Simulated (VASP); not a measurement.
# NiO (Fm-3m) in VASP: single point with LDA

Aim: the single point of NiO with LDA.

Everything below comes from runs of VASP 6.6.1. Logs are shortened: lines on timing, memory, paths and dates and some standing lists are left out, and cuts for length are marked.

### 1 The cell of the first run

It takes space group Fm-3m (No. 225, cubic). The conventional cell has a = 4.041 Å, b = 4.041 Å, c = 4.041 Å, α = 90.00°, β = 90.00°, γ = 90.00°. Within 2.7 Å of Ni (site symmetry m-3m) lie 6 O at 2.02 Å. O (site symmetry m-3m) has 6 Ni at 2.02 Å within 2.7 Å.

### 2 Single point, LDA, collinear spin, ferromagnetic start

Contents of INCAR:

```
SYSTEM = NiO
PREC = Accurate
ENCUT = 600
EDIFF = 1E-6
ISMEAR = 0
SIGMA = 0.05
LREAL = .False.
LASPH = .True.
NELM = 200
ALGO = Normal
ISIF = 2
LWAVE = .False.
LCHARG = .False.
ISPIN = 2
MAGMOM = 1.5 0
LORBIT = 11
LMAXMIX = 4
NBANDS = 19
GGA_COMPAT = .False.
```

Contents of KPOINTS:

```
Automatic mesh
0
Gamma
  7 7 7
  0 0 0
```

Contents of POSCAR:

```
NiO
1.0
    0.0000000000      2.0202819657      2.0202819657
    2.0202819657      0.0000000000      2.0202819657
    2.0202819657      2.0202819657      0.0000000000
Ni O
1 1
Direct
    0.0000000000      0.0000000000      0.0000000000
    0.5000000000      0.5000000000      0.5000000000
```

Potentials or basis: VASP PAW LDA potentials, release 64 (Ni, O).

The run is started by

```console
cat potpaw_LDA.64/Ni/POTCAR potpaw_LDA.64/O/POTCAR > POTCAR
mpirun -np 1 vasp_std > vasp.out
```

OUTCAR:

```text
SYSTEM = NiO
   PREC = Accurate
   ENCUT = 600
   EDIFF = 1E-6
   ISMEAR = 0
   LREAL = .False.
   LASPH = .True.
   NELM = 200
   ISIF = 2
   ISPIN = 2
   LORBIT = 11

 ion  position               nearest neighbor table
   1  0.000  0.000  0.000-   2 2.02   2 2.02   2 2.02   2 2.02   2 2.02   2 2.02
   2  0.500  0.500  0.500-   1 2.02   1 2.02   1 2.02   1 2.02   1 2.02   1 2.02

  LATTYP: Found a face centered cubic cell.
 ALAT       =     4.0405639314

  Lattice vectors:

 A1 = (   0.0000000000,   2.0202819657,   2.0202819657)
 A2 = (   2.0202819657,   0.0000000000,   2.0202819657)
 A3 = (   2.0202819657,   2.0202819657,   0.0000000000)

Analysis of symmetry for initial positions (statically):
=====================================================================
 Subroutine PRICEL returns:
 Original cell was already a primitive cell.

 Routine SETGRP: Setting up the symmetry group for a
 face centered cubic supercell.

 Subroutine GETGRP returns: Found 48 space group operations
 (whereof 48 operations were pure point group operations)
 out of a pool of 48 trial point group operations.

The static configuration has the point symmetry O_h .

Analysis of symmetry for dynamics (positions and initial velocities):
=====================================================================
 Subroutine PRICEL returns:
 Original cell was already a primitive cell.

 Routine SETGRP: Setting up the symmetry group for a
 face centered cubic supercell.

 Subroutine GETGRP returns: Found 48 space group operations
 (whereof 48 operations were pure point group operations)
 out of a pool of 48 trial point group operations.

The dynamic configuration has the point symmetry O_h .

Analysis of structural, dynamic, and magnetic symmetry:
=====================================================================
 Subroutine PRICEL returns:
 Original cell was already a primitive cell.

 Routine SETGRP: Setting up the symmetry group for a
 face centered cubic supercell.

 Subroutine GETGRP returns: Found 48 space group operations
 (whereof 48 operations were pure point group operations)
 out of a pool of 48 trial point group operations.

The overall configuration has the point symmetry O_h .

 Subroutine INISYM returns: Found 48 space group operations
 (whereof 48 operations are pure point group operations),
 and found     1 'primitive' translations

----------------------------------------------------------------------------------------

                                     Primitive cell

  volume of cell :      16.4917

  direct lattice vectors                    reciprocal lattice vectors
     0.000000000  2.020281966  2.020281966    -0.247490206  0.247490206  0.247490206
     2.020281966  0.000000000  2.020281966     0.247490206 -0.247490206  0.247490206
     2.020281966  2.020281966  0.000000000     0.247490206  0.247490206 -0.247490206

  length of vectors
     2.857110156  2.857110156  2.857110156     0.428665611  0.428665611  0.428665611

  position of ions in fractional coordinates (direct lattice)
     0.000000000  0.000000000  0.000000000
     0.500000000  0.500000000  0.500000000

  ion indices of the primitive-cell ions
   primitive index   ion index
                 1           1
                 2           2

----------------------------------------------------------------------------------------

 KPOINTS: Automatic mesh

Automatic generation of k-mesh.
 Grid dimensions read from file:
 generate k-points for:    7    7    7

 Generating k-lattice:

  Cartesian coordinates                     Fractional coordinates (reciprocal lattice)
    -0.035355744  0.035355744  0.035355744     0.142857143  0.000000000  0.000000000
     0.035355744 -0.035355744  0.035355744     0.000000000  0.142857143  0.000000000
     0.035355744  0.035355744 -0.035355744     0.000000000  0.000000000  0.142857143

  Length of vectors
     0.061237944  0.061237944  0.061237944

  Shift w.r.t. Gamma in fractional coordinates (k-lattice)
     0.000000000  0.000000000  0.000000000

 Subroutine IBZKPT returns following result:
 ===========================================

 Found     20 irreducible k-points:

 Following reciprocal coordinates:
            Coordinates               Weight
  0.000000  0.000000  0.000000      1.000000
  0.142857  0.000000  0.000000      8.000000
  0.285714  0.000000  0.000000      8.000000
  0.428571  0.000000  0.000000      8.000000
  0.142857  0.142857  0.000000      6.000000
  0.285714  0.142857  0.000000     24.000000
[... 12 lines left out ...]
 -0.428571  0.428571  0.142857     24.000000
 -0.285714  0.428571  0.142857     24.000000
   k-points           NKPTS =     20   k-points in BZ     NKDIM =     20   number of bands    NBANDS=     19
   number of dos      NEDOS =    301   number of ions     NIONS =      2
   total plane-waves  NPLWV =  13824
   dimension x,y,z NGX =    24 NGY =   24 NGZ =   24
   dimension x,y,z NGXF=    48 NGYF=   48 NGZF=   48
   ions per type =               1   1
   NGX,Y,Z   is equivalent  to a cutoff of  13.96, 13.96, 13.96 a.u.
   NGXF,Y,Z  is equivalent  to a cutoff of  27.93, 27.93, 27.93 a.u.
 SYSTEM =  NiO
   PREC   = accura    normal or accurate (medium, high low for compatibility)
   ISTART =      0    job   : 0-new  1-cont  2-samecut
   ICHARG =      2    charge: 1-file 2-atom 10-const
   ISPIN  =      2    spin polarized calculation?
   LNONCOLLINEAR =      F non collinear calculations
   LSORBIT =      F    spin-orbit coupling
   LASPH  =      T    aspherical Exc in radial PAW
   ENCUT  =  600.0 eV  44.10 Ry    6.64 a.u.   5.71  5.71  5.71*2*pi/ulx,y,z
   NELM   =    200;   NELMIN=  2; NELMDL= -5     # of ELM steps
   EDIFF  = 0.1E-05   stopping-criterion for ELM
   LREAL  =      F    real-space projection
   EDIFFG = 0.1E-04   stopping-criterion for IOM
   NSW    =      0    number of steps for IOM
   IBRION =     -1    ionic relax: 0-MD 1-quasi-New 2-CG
   NFREE  =      0    steps in history (QN), initial steepest desc. (CG)
   ISIF   =      2    stress and relaxation
   ISYM   =      2    0-nonsym 1-usesym 2-fastsym
   POTIM  = 0.5000    time-step for ionic-motion
   TEBEG  =    0.0;   TEEND  =   0.0 temperature during run
   PSTRESS=    0.0 pullay stress
   NELECT =      16.0000    total number of electrons
   NUPDOWN=      -1.0000    fix difference up-down
   EMIN   =  10.00;   EMAX   =-10.00  energy-range for DOS
   EFERMI =   0.00;   METHOD = LEGACY
   ISMEAR =     0;   SIGMA  =   0.05  broadening in eV -4-tet -1-fermi 0-gaus
   EFERMI_NEDOS =   21; number of points for ismear=-14 and -15
   IALGO  =     38    algorithm
   IMIX   =      4    mixing-type and parameters
     AMIX     =   0.40;   BMIX     =  1.00
     AMIX_MAG =   1.60;   BMIX_MAG =  1.00
  volume/ion in A,a.u.               =       8.25        55.65
  Fermi-wavevector in a.u.,A,eV,Ry     =   1.620663  3.062610 35.736383  2.626550
  Thomas-Fermi vector in A             =   2.714565
   LORBIT       =     11    0 simple, 1 ext, 2 COOP (PROOUT), +10 PAW based schemes
   GGA     = CA    functional components
   LHFCALC =     F    Hartree Fock is set to
   AEXX    =    0.0000 exact exchange contribution
   IVDW    =     0    specifies the selected vdW correction
   LEPSILON=     F    determine dielectric tensor
   LRPA    =     F    only Hartree local field effects (RPA)
 spin polarized calculation
 Gauss-broadening in eV      SIGMA  =   0.05
  energy-cutoff  :      600.00
  volume of cell :       16.49
 maximum number of plane-waves:       560
   NGX = 11   NGY = 11   NGZ = 11

 number of electron      16.0000006 magnetization       0.0000510

 number of electron      16.0000006 magnetization      -0.0017161

 Free energy of the ion-electron system (eV)
  ---------------------------------------------------
  ext. energy  EPLUGINS =         0.00000000
  ---------------------------------------------------
  free energy    TOTEN  =       -13.39602653 eV

  energy without entropy =      -13.39323527  energy(sigma->0) =      -13.39463090

 E-fermi :   9.0215     XC(G=0): -13.7563

 val. band max:        8.9891404568   @ k =  -0.4286   0.4286   0.1429
 cond. band min:       9.0479665285   @ k =   0.4286   0.2857   0.0000
 fundamental gap:      0.0588260717
 Fermi energy:         9.0214714036

 spin component 1

 k-point     1 :       0.0000    0.0000    0.0000
  band No.  band energies     occupation
      1     -12.0804      1.00000
      2       5.5593      1.00000
      3       5.5593      1.00000
      4       5.5593      1.00000
      5       6.9293      1.00000
      6       6.9293      1.00000
[... 11 lines left out ...]
     18      36.4857      0.00000
     19      36.4857      0.00000
[... 397 lines left out ...]
 k-point    20 :      -0.2857    0.4286    0.1429
  band No.  band energies     occupation
      1     -10.1783      1.00000
      2       1.8615      1.00000
      3       1.9298      1.00000
      4       2.9406      1.00000
      5       7.5070      1.00000
      6       7.9315      1.00000
[... 11 lines left out ...]
     18      42.4732      0.00000
     19      46.2692      0.00000
 Fermi energy:         9.0214714036

 spin component 2

 k-point     1 :       0.0000    0.0000    0.0000
  band No.  band energies     occupation
      1     -12.0807      1.00000
      2       5.5589      1.00000
      3       5.5589      1.00000
      4       5.5589      1.00000
      5       6.9283      1.00000
      6       6.9283      1.00000
[... 11 lines left out ...]
     18      36.4851      0.00000
     19      36.4851      0.00000
[... 397 lines left out ...]
 k-point    20 :      -0.2857    0.4286    0.1429
  band No.  band energies     occupation
      1     -10.1787      1.00000
      2       1.8611      1.00000
      3       1.9295      1.00000
      4       2.9400      1.00000
      5       7.5059      1.00000
      6       7.9305      1.00000
[... 11 lines left out ...]
     18      42.4728      0.00000
     19      46.2652      0.00000

------------------------ aborting loop because EDIFF is reached ----------------------------------------

  FORCE on cell =-STRESS in cart. coord.  units (eV):
  Direction    XX          YY          ZZ          XY          YZ          ZX
  --------------------------------------------------------------------------------------
  -------------------------------------------------------------------------------------
  Total        0.0685624      0.0685624      0.0685624     -0.0000000     -0.0000000     -0.0000000
  in kB        6.6608671      6.6608671      6.6608671     -0.0000000     -0.0000000     -0.0000000
  external PRESSURE =       6.6608671 kB  Pullay stress =       0.0000000 kB

 VOLUME and BASIS-vectors are now :
 -----------------------------------------------------------------------------
  energy-cutoff  :      600.00
  volume of cell :       16.49
      direct lattice vectors                 reciprocal lattice vectors
     0.000000000  2.020281966  2.020281966    -0.247490206  0.247490206  0.247490206
     2.020281966  0.000000000  2.020281966     0.247490206 -0.247490206  0.247490206
     2.020281966  2.020281966  0.000000000     0.247490206  0.247490206 -0.247490206

 POSITION                                       TOTAL-FORCE (eV/Angst)
 -----------------------------------------------------------------------------------
      0.00000      0.00000      0.00000        -0.000000      0.000000     -0.000000
      2.02028      2.02028      2.02028         0.000000     -0.000000      0.000000
 -----------------------------------------------------------------------------------
    total drift:                                0.000000     -0.000000     -0.000000

  FREE ENERGIE OF THE ION-ELECTRON SYSTEM (eV)
  ---------------------------------------------------
  free  energy   TOTEN  =       -13.3960265274 eV

  energy  without entropy=      -13.3932352716  energy(sigma->0) =      -13.39463090

 total charge

# of ion       s       p       d       tot
------------------------------------------
    1        0.366   0.481   8.434   9.281
    2        1.559   3.393   0.000   4.952
--------------------------------------------------
tot          1.925   3.874   8.434  14.233

 magnetization (x)

# of ion       s       p       d       tot
------------------------------------------
    1       -0.000  -0.000  -0.002  -0.002
    2       -0.000  -0.000   0.000  -0.000
--------------------------------------------------
tot         -0.000  -0.000  -0.002  -0.002
```

Run time: 59 s. Hardware: 1 thread of Intel Xeon 8481C, shared host; peak memory 0.14 GiB.

Results:

| Property | Result |
| --- | --- |
| Free energy | -13.3960 eV |
| Pressure | 0.7 GPa |
| Band gap on the k mesh | zero (filled and empty bands overlap) |
| Net moment | 0.00 μB per cell |
| Valence electrons inside the program's atomic spheres | Ni 9.28; O 4.95 |

Levels at points of the mesh, in eV from the Fermi level:
Spin up:
| k point | band 5 | band 6 | band 7 | band 8 | band 9 | band 10 | band 11 | band 12 |
| --- | --- | --- | --- | --- | --- | --- | --- | --- |
| (0.00, 0.00, 0.00) | -2.09 | -2.09 | -2.09 | -1.83 | -1.83 | 2.33 | 18.07 | 19.84 |
Spin down:
```
           k point  band 5  band 6  band 7  band 8  band 9  band 10  band 11  band 12
(0.00, 0.00, 0.00)   -2.09   -2.09   -2.09   -1.83   -1.83     2.33    18.07    19.84
```

Caveat: the k points lie up to 0.38 Å⁻¹ apart, too coarse for converged energies and pressures of a metal; the moments typed at the start vanished in this run; semilocal functionals often make such compounds metallic where correlation or magnetic order opens a gap, which also shifts bond lengths. With open d or f shells a metallic result of LDA can be an artefact of self-interaction; +U or a hybrid may open a gap.

The gap in the log of VASP goes by the Fermi energy; the results here count the filled bands.